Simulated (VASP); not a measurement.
CaO, 2 atoms in the cell. It takes space group Fm-3m (No. 225, cubic). The conventional cell has a = 4.831 Å, b = 4.831 Å, c = 4.831 Å, α = 90.00°, β = 90.00°, γ = 90.00°. Ca (site symmetry m-3m) has 6 O at 2.42 Å within 3.2 Å. O (site symmetry m-3m) has 6 Ca at 2.42 Å within 3.2 Å. 

```yaml
Program: VASP 6.6.1
Task: single point
Functional: PBE
Potentials_or_basis: VASP PAW PBE potentials, release 64 (Ca_sv, O)
Cutoff: 600 eV
k_mesh: 8 × 8 × 8
Occupations: gaussian, width 0.02 eV
Spin: no spin polarisation
Dipole_correction: no
Further_INCAR_settings: ALGO = Normal; EDIFF = 1e-06; NBANDS = 15
```

Potentials or basis: VASP PAW PBE potentials, release 64 (Ca_sv, O).

The run is started by

```bash
$ cat potpaw_PBE.64/Ca_sv/POTCAR potpaw_PBE.64/O/POTCAR > POTCAR
$ mpirun -np 1 vasp_std > vasp.out
```

Hardware: 1 thread of AMD EPYC 7R13 Processor (Zen 3), on a shared host.

Q: Estimate the wall time of this run.

A: Run time: 11 s on 1 thread of AMD EPYC 7R13 Processor (Zen 3) (shared host), peak memory 0.13 GiB. Counts: scf iterations 12, k points 29.
